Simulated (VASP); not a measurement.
Write the native input for VASP 6.6.1 that does the following.

```
Task                   : single point
Functional             : r2SCAN
Potentials or basis    : VASP PAW PBE potentials, release 64 (Hf_pv, O)
Cutoff                 : 660 eV
k mesh                 : 6 × 6 × 8
Occupations            : gaussian, width 0.05 eV
Spin                   : no spin polarisation
Dipole correction      : no
Further INCAR settings : ALGO = Normal; EDIFF = 1e-06; NBANDS = 31
```

HfO2:

```xyz
6
Lattice="4.8382 0.0000 0.0000 0.0000 4.8382 0.0000 0.0000 0.0000 3.2203" Properties=species:S:1:pos:R:3 pbc="T T T"
Hf    0.3182   -0.3182    0.0000
Hf    2.4191    2.4191    1.6102
O     0.9431    3.8951    1.6102
O     1.4760    1.4760    0.0000
O     3.3622    3.3622    0.0000
O     3.8951    0.9431    1.6102
```

This cell differs from its parent crystal: atom 1 (Hf) moved +0.450 Å along Cartesian [1 -1 0].

One way to write it, as run:

POSCAR

```
HfO2
1.0
    4.8382036358      0.0000000000      0.0000000000
    0.0000000000      4.8382036358      0.0000000000
    0.0000000000      0.0000000000      3.2203479147
Hf O
2 4
Direct
    0.0657678088     -0.0657678088      0.0000000000
    0.5000000000      0.5000000000      0.5000000000
    0.1949191830      0.8050808170      0.5000000000
    0.3050808170      0.3050808170      0.0000000000
    0.6949191830      0.6949191830      0.0000000000
    0.8050808170      0.1949191830      0.5000000000
```

INCAR.step1

```
SYSTEM = HfO2
PREC = Accurate ; ENCUT = 660
ISMEAR = 0 ; SIGMA = 0.05
LREAL = .FALSE. ; LASPH = .TRUE.
NELM = 120 ; NBANDS = 31
GGA = PE ; ALGO = Normal
EDIFF = 1E-5 ; LWAVE = .TRUE.
LCHARG = .FALSE. ; GGA_COMPAT = .FALSE.
```

INCAR.step2

```
SYSTEM = HfO2
PREC = Accurate ; ENCUT = 660
EDIFF = 1E-6 ; ISMEAR = 0
SIGMA = 0.05 ; LREAL = .FALSE.
LASPH = .TRUE. ; NELM = 120
ALGO = Normal ; ISIF = 2
LWAVE = .FALSE. ; LCHARG = .FALSE.
METAGGA = R2SCAN ; LMIXTAU = .TRUE.
NBANDS = 31 ; ISTART = 1
GGA_COMPAT = .FALSE.
```

KPOINTS

```
regular mesh
0
G
  6 6 8
  0 0 0
```

Potentials or basis: VASP PAW PBE potentials, release 64 (Hf_pv, O).

The run is started by

```sh
$ cat potpaw_PBE.64/Hf_pv/POTCAR potpaw_PBE.64/O/POTCAR > POTCAR
$ cp INCAR.step1 INCAR
$ mpirun -np 1 vasp_std > vasp.out
$ cp INCAR.step2 INCAR
$ mpirun -np 1 vasp_std > vasp.out
```

It gave:

```yaml
Pressure: 4.6 GPa
Largest_force: 10.108 eV/Å
Band_gap_on_the_k_mesh: 3.17 eV (least direct gap 3.61 eV)
```

Caveat: the cell differs from its parent crystal (atom 1 (Hf) moved +0.450 Å along Cartesian [1 -1 0]); the stress differs along the axes, from -6 to 26 GPa; the PAW data sets were made with another functional, which shifts forces and pressure a little; spin-orbit coupling is left out, which moves the levels of the heavy elements.

Run time: 12 min on 1 thread of Oxide Virtual Turin-like Processor (shared host), peak memory 0.31 GiB.
